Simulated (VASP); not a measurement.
# Si3Ru4 (P-6m2) in VASP: single point with PBE

Aim: the single point of Si3Ru4 with PBE.

All numbers are computed with VASP 6.6.1; they aren't measurements. Logs are shortened: lines on timing, memory, paths and dates and some standing lists are left out, and cuts for length are marked.

## Step 1: The cell of the first run

The structure is hexagonal, space group P-6m2 (No. 187). The conventional cell has a = 3.991 Å, b = 3.991 Å, c = 7.853 Å, α = 90.00°, β = 90.00°, γ = 120.00°. Si (site symmetry 3m) has 7 Ru at 2.35 to 2.69 Å and 1 Si at 2.47 Å within 3.1 Å. Within 2.9 Å of Si (site symmetry -6m2) lie 5 Ru at 2.22 to 2.30 Å. Within 3.4 Å of Ru (site symmetry -6m2) lie 6 Si at 2.61 Å and 6 Ru at 2.87 Å. Within 2.9 Å of Ru (site symmetry 3m) lie 4 Si at 2.22 to 2.35 Å and 3 Ru at 2.87 Å. Ru (site symmetry -6m2) has 5 Si at 2.30 to 2.69 Å within 3.0 Å.

## Step 2: Single point, PBE

Input file INCAR:

```
PREC = Accurate
ENCUT = 500
EDIFF = 1E-6
ISMEAR = 0
SIGMA = 0.2
LREAL = F
LASPH = T
NELM = 120
ALGO = Normal
ISIF = 2
LWAVE = F
LCHARG = F
GGA = PE
NBANDS = 43
GGA_COMPAT = F
```

Input file KPOINTS:

```
regular mesh
0
Gamma
  5 5 2
```

Input file POSCAR:

```
Si3Ru4
1.0
    3.9905018478      0.0000000031      0.0000000000
   -1.9952509266      3.4558759725      0.0000000000
    0.0000000000      0.0000000000      7.8534084254
Si Ru
3 4
Direct
    0.6666666667      0.3333333333      0.3426514264
    0.6666666667      0.3333333333      0.6573485736
    0.0000000000      0.0000000000      0.0000000000
    0.3333333333      0.6666666667      0.5000000000
    0.0000000000      0.0000000000      0.7172300873
    0.0000000000      0.0000000000      0.2827699127
    0.6666666667      0.3333333333      0.0000000000
```

Potentials or basis: VASP PAW PBE potentials, release 64 (Si, Ru_pv).

Run with:

```bash
$ cat potpaw_PBE.64/Si/POTCAR potpaw_PBE.64/Ru_pv/POTCAR > POTCAR
$ mpirun -np 1 vasp_std > vasp.out
```

OUTCAR:

```text
PREC = Accurate
   ENCUT = 500
   EDIFF = 1E-6
   ISMEAR = 0
   LREAL = F
   LASPH = T
   NELM = 120
   ISIF = 2
   GGA = PE

 ion  position               nearest neighbor table
   1  0.667  0.333  0.343-   6 2.35   6 2.35   6 2.35   2 2.47   4 2.61   4 2.61   4 2.61   7 2.69

   2  0.667  0.333  0.657-   5 2.35   5 2.35   5 2.35   1 2.47   4 2.61   4 2.61   4 2.61   7 2.69

   3  0.000  0.000  0.000-   5 2.22   6 2.22   7 2.30   7 2.30   7 2.30
   4  0.333  0.667  0.500-   1 2.61   2 2.61   1 2.61   2 2.61   1 2.61   2 2.61   5 2.87   6 2.87
                             5 2.87   6 2.87   5 2.87   6 2.87
   5  0.000  0.000  0.717-   3 2.22   2 2.35   2 2.35   2 2.35   4 2.87   4 2.87   4 2.87   7 3.20
                             7 3.20   7 3.20
   6  0.000  0.000  0.283-   3 2.22   1 2.35   1 2.35   1 2.35   4 2.87   4 2.87   4 2.87   7 3.20
                             7 3.20   7 3.20
   7  0.667  0.333  0.000-   3 2.30   3 2.30   3 2.30   1 2.69   2 2.69   6 3.20   5 3.20   5 3.20
                             6 3.20   5 3.20   6 3.20

  LATTYP: Found a hexagonal cell.
 ALAT       =     3.9905018478
 C/A-ratio  =     1.9680252572

  Lattice vectors:

 A1 = (   3.9905018478,   0.0000000031,   0.0000000000)
 A2 = (  -1.9952509266,   3.4558759725,   0.0000000000)
 A3 = (   0.0000000000,   0.0000000000,   7.8534084254)

Analysis of symmetry for initial positions (statically):
=====================================================================
 Subroutine PRICEL returns:
 Original cell was already a primitive cell.

 Routine SETGRP: Setting up the symmetry group for a
 hexagonal supercell.

 Subroutine GETGRP returns: Found 12 space group operations
 (whereof 12 operations were pure point group operations)
 out of a pool of 24 trial point group operations.

The static configuration has the point symmetry D_3h.

Analysis of symmetry for dynamics (positions and initial velocities):
=====================================================================
 Subroutine PRICEL returns:
 Original cell was already a primitive cell.

 Routine SETGRP: Setting up the symmetry group for a
 hexagonal supercell.

 Subroutine GETGRP returns: Found 12 space group operations
 (whereof 12 operations were pure point group operations)
 out of a pool of 24 trial point group operations.

The dynamic configuration has the point symmetry D_3h.

 Subroutine INISYM returns: Found 12 space group operations
 (whereof 12 operations are pure point group operations),
 and found     1 'primitive' translations

----------------------------------------------------------------------------------------

                                     Primitive cell

  volume of cell :     108.3038

  direct lattice vectors                    reciprocal lattice vectors
     3.990501848  0.000000003  0.000000000     0.250595047  0.144681118  0.000000000
    -1.995250927  3.455875972  0.000000000    -0.000000000  0.289362236  0.000000000
     0.000000000  0.000000000  7.853408425     0.000000000  0.000000000  0.127333248

  length of vectors
     3.990501848  3.990501848  7.853408425     0.289362236  0.289362236  0.127333248

  position of ions in fractional coordinates (direct lattice)
     0.666666667  0.333333333  0.342651426
     0.666666667  0.333333333  0.657348574
     0.000000000  0.000000000  0.000000000
     0.333333333  0.666666667  0.500000000
     0.000000000  0.000000000  0.717230087
     0.000000000  0.000000000  0.282769913
     0.666666667  0.333333333  0.000000000

  ion indices of the primitive-cell ions
   primitive index   ion index
                 1           1
                 2           2
                 3           3
                 4           4
                 5           5
                 6           6
                 7           7

----------------------------------------------------------------------------------------

 KPOINTS: regular mesh

Automatic generation of k-mesh.
 Grid dimensions read from file:
 generate k-points for:    5    5    2

 Generating k-lattice:

  Cartesian coordinates                     Fractional coordinates (reciprocal lattice)
     0.050119009  0.028936224  0.000000000     0.200000000  0.000000000  0.000000000
    -0.000000000  0.057872447  0.000000000     0.000000000  0.200000000  0.000000000
     0.000000000  0.000000000  0.063666624     0.000000000  0.000000000  0.500000000

  Length of vectors
     0.057872447  0.057872447  0.063666624

  Shift w.r.t. Gamma in fractional coordinates (k-lattice)
     0.000000000  0.000000000  0.000000000

 Subroutine IBZKPT returns following result:
 ===========================================

 Found     10 irreducible k-points:

 Following reciprocal coordinates:
            Coordinates               Weight
  0.000000  0.000000  0.000000      1.000000
  0.200000  0.000000  0.000000      6.000000
  0.400000  0.000000  0.000000      6.000000
  0.200000  0.200000  0.000000      6.000000
  0.400000  0.200000  0.000000      6.000000
  0.000000  0.000000  0.500000      1.000000
  0.200000  0.000000  0.500000      6.000000
  0.400000  0.000000  0.500000      6.000000
  0.200000  0.200000  0.500000      6.000000
  0.400000  0.200000  0.500000      6.000000
   k-points           NKPTS =     10   k-points in BZ     NKDIM =     10   number of bands    NBANDS=     43
   number of dos      NEDOS =    301   number of ions     NIONS =      7
   total plane-waves  NPLWV =  54000
   dimension x,y,z NGX =    30 NGY =   30 NGZ =   60
   dimension x,y,z NGXF=    60 NGYF=   60 NGZF=  120
   ions per type =               3   4
   NGX,Y,Z   is equivalent  to a cutoff of  12.50, 12.50, 12.70 a.u.
   NGXF,Y,Z  is equivalent  to a cutoff of  25.00, 25.00, 25.40 a.u.
 SYSTEM =  unknown system
   PREC   = accura    normal or accurate (medium, high low for compatibility)
   ISTART =      0    job   : 0-new  1-cont  2-samecut
   ICHARG =      2    charge: 1-file 2-atom 10-const
   ISPIN  =      1    spin polarized calculation?
   LNONCOLLINEAR =      F non collinear calculations
   LSORBIT =      F    spin-orbit coupling
   LASPH  =      T    aspherical Exc in radial PAW
   ENCUT  =  500.0 eV  36.75 Ry    6.06 a.u.   7.28  7.28 14.32*2*pi/ulx,y,z
   NELM   =    120;   NELMIN=  2; NELMDL= -5     # of ELM steps
   EDIFF  = 0.1E-05   stopping-criterion for ELM
   LREAL  =      F    real-space projection
   EDIFFG = 0.1E-04   stopping-criterion for IOM
   NSW    =      0    number of steps for IOM
   IBRION =     -1    ionic relax: 0-MD 1-quasi-New 2-CG
   NFREE  =      0    steps in history (QN), initial steepest desc. (CG)
   ISIF   =      2    stress and relaxation
   ISYM   =      2    0-nonsym 1-usesym 2-fastsym
   POTIM  = 0.5000    time-step for ionic-motion
   TEBEG  =    0.0;   TEEND  =   0.0 temperature during run
   PSTRESS=    0.0 pullay stress
   NELECT =      68.0000    total number of electrons
   NUPDOWN=      -1.0000    fix difference up-down
   EMIN   =  10.00;   EMAX   =-10.00  energy-range for DOS
   EFERMI =   0.00;   METHOD = LEGACY
   ISMEAR =     0;   SIGMA  =   0.20  broadening in eV -4-tet -1-fermi 0-gaus
   EFERMI_NEDOS =   21; number of points for ismear=-14 and -15
   IALGO  =     38    algorithm
   IMIX   =      4    mixing-type and parameters
     AMIX     =   0.40;   BMIX     =  1.00
     AMIX_MAG =   1.60;   BMIX_MAG =  1.00
  volume/ion in A,a.u.               =      15.47       104.41
  Fermi-wavevector in a.u.,A,eV,Ry     =   1.401834  2.649082 26.737325  1.965138
  Thomas-Fermi vector in A             =   2.524656
   LORBIT       =      0    0 simple, 1 ext, 2 COOP (PROOUT), +10 PAW based schemes
   GGA     = PE    functional components
   LHFCALC =     F    Hartree Fock is set to
   AEXX    =    0.0000 exact exchange contribution
   IVDW    =     0    specifies the selected vdW correction
   LEPSILON=     F    determine dielectric tensor
   LRPA    =     F    only Hartree local field effects (RPA)
 non-spin polarized calculation
 Gauss-broadening in eV      SIGMA  =   0.20
  energy-cutoff  :      500.00
  volume of cell :      108.30
 maximum number of plane-waves:      2800
 NGX is ok and might be reduce to    30
   NGX = 15   NGY = 15   NGZ = 29

 number of electron      68.0000004 magnetization

 Free energy of the ion-electron system (eV)
  ---------------------------------------------------
  ext. energy  EPLUGINS =         0.00000000
  ---------------------------------------------------
  free energy    TOTEN  =       -54.30646291 eV

  energy without entropy =      -54.20031444  energy(sigma->0) =      -54.25338868

 E-fermi :   9.2039     XC(G=0): -11.9952

 val. band max:        9.1916994509   @ k =   0.2000   0.0000   0.0000
 cond. band min:       9.2206978446   @ k =   0.0000   0.0000   0.5000
 fundamental gap:      0.0289983938
 Fermi energy:         9.2039184611

 k-point     1 :       0.0000    0.0000    0.0000
  band No.  band energies     occupation
      1     -33.0842      2.00000
      2     -33.0587      2.00000
      3     -33.0001      2.00000
      4     -33.0001      2.00000
      5     -32.9586      2.00000
      6     -32.9586      2.00000
[... 35 lines left out ...]
     42      14.9866      0.00000
     43      14.9866      0.00000

 k-point     2 :       0.2000    0.0000    0.0000
  band No.  band energies     occupation
      1     -33.0891      2.00000
      2     -33.0730      2.00000
      3     -33.0040      2.00000
      4     -32.9993      2.00000
      5     -32.9659      2.00000
      6     -32.9391      2.00000
[... 35 lines left out ...]
     42      14.5361      0.00000
     43      14.6716      0.00000

 k-point     3 :       0.4000    0.0000    0.0000
  band No.  band energies     occupation
      1     -33.1240      2.00000
      2     -33.0510      2.00000
      3     -33.0117      2.00000
      4     -32.9965      2.00000
      5     -32.9813      2.00000
      6     -32.9745      2.00000
[... 275 lines left out ...]
      6     -32.9555      2.00000
[... 35 lines left out ...]
     42      13.6575      0.00000
     43      14.1881      0.00000

 k-point    10 :       0.4000    0.2000    0.5000
  band No.  band energies     occupation
      1     -33.1148      2.00000
      2     -33.0697      2.00000
      3     -33.0174      2.00000
      4     -33.0107      2.00000
      5     -32.9833      2.00000
      6     -32.9658      2.00000
[... 35 lines left out ...]
     42      12.7165      0.00000
     43      13.6511      0.00000

------------------------ aborting loop because EDIFF is reached ----------------------------------------

  FORCE on cell =-STRESS in cart. coord.  units (eV):
  Direction    XX          YY          ZZ          XY          YZ          ZX
  --------------------------------------------------------------------------------------
  -------------------------------------------------------------------------------------
  Total       -0.2263336     -0.2263336      0.0676623      0.0000000     -0.0000000      0.0000000
  in kB       -3.3482334     -3.3482334      1.0009530      0.0000000     -0.0000000      0.0000000
  external PRESSURE =      -1.8985046 kB  Pullay stress =       0.0000000 kB

 VOLUME and BASIS-vectors are now :
 -----------------------------------------------------------------------------
  energy-cutoff  :      500.00
  volume of cell :      108.30
      direct lattice vectors                 reciprocal lattice vectors
     3.990501848  0.000000003  0.000000000     0.250595047  0.144681118  0.000000000
    -1.995250927  3.455875972  0.000000000    -0.000000000  0.289362236  0.000000000
     0.000000000  0.000000000  7.853408425     0.000000000  0.000000000  0.127333248

 POSITION                                       TOTAL-FORCE (eV/Angst)
 -----------------------------------------------------------------------------------
      1.99525      1.15196      2.69098        -0.000000      0.000000     -0.057599
      1.99525      1.15196      5.16243        -0.000000      0.000000      0.057599
      0.00000      0.00000      0.00000         0.000000     -0.000000      0.000000
     -0.00000      2.30392      3.92670        -0.000000      0.000000      0.000000
      0.00000      0.00000      5.63270        -0.000000      0.000000     -0.020376
      0.00000      0.00000      2.22071        -0.000000      0.000000      0.020376
      1.99525      1.15196      0.00000         0.000000     -0.000000      0.000000
 -----------------------------------------------------------------------------------
    total drift:                               -0.000002      0.000001     -0.000000

  FREE ENERGIE OF THE ION-ELECTRON SYSTEM (eV)
  ---------------------------------------------------
  free  energy   TOTEN  =       -54.3064629108 eV

  energy  without entropy=      -54.2003144429  energy(sigma->0) =      -54.25338868
```

It took 59 s on 1 thread of Intel Xeon Platinum 8259CL at 2.50GHz (Skylake/Cascade Lake), shared host; peak memory 0.22 GiB.

Results:

| Quantity | Value |
| --- | --- |
| Free energy | -54.3065 eV |
| Pressure | -0.2 GPa |
| Largest force | 0.058 eV/Å |
| Band gap on the k mesh | zero (band 34 reaches 10.03 eV, above the bottom of band 35 at 8.86 eV) |

Forces on the atoms (eV/Å):
```
Si   0.000  0.000 -0.058
Si   0.000  0.000  0.058
Si   0.000  0.000  0.000
Ru   0.000  0.000  0.000
Ru   0.000  0.000 -0.020
Ru   0.000  0.000  0.020
Ru   0.000  0.000  0.000
```

Caveat: the k points lie up to 0.40 Å⁻¹ apart.
